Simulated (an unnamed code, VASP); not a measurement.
## Two plane-wave programs on BN

```
B N
1.0
     2.53123    0.00000    0.00000
    -1.26562    2.19211    0.00000
     0.00000    0.00000    4.18678
B N
2 2
Direct
  0.33333 0.66667 0.00026
  0.66667 0.33333 0.50026
  0.33333 0.66667 0.37474
  0.66667 0.33333 0.87474
```

Change from the starting cell: hydrostatic strain -0.5%.

Alike in both runs: task single point; functional r2SCAN; k mesh 12 × 12 × 6; no spin polarisation.

```csv
,VASP,unnamed code
version,VASP 6.6.1,unnamed code
potentials or method,"VASP PAW PBE potentials, release 64 (B_h, N_h)","plane waves, PAW"
plane-wave cutoff (eV),1460,500
occupations,"gaussian, width 0.01 eV",fixed
valence electrons in the cell,16,16
```

|  | VASP | unnamed code | unnamed code less VASP |
| --- | --- | --- | --- |
| gap on the k mesh at the Fermi level (eV) | 5.71 | 5.72 | +0.016 |
| pressure (GPa) | 5.6 | 6.1 | +0.50 |
| traceless stress, the component that is largest in VASP (GPa) | 0.05 | 0.03 | -0.022 |

VASP's potentials were made for PBE, not for r2SCAN.
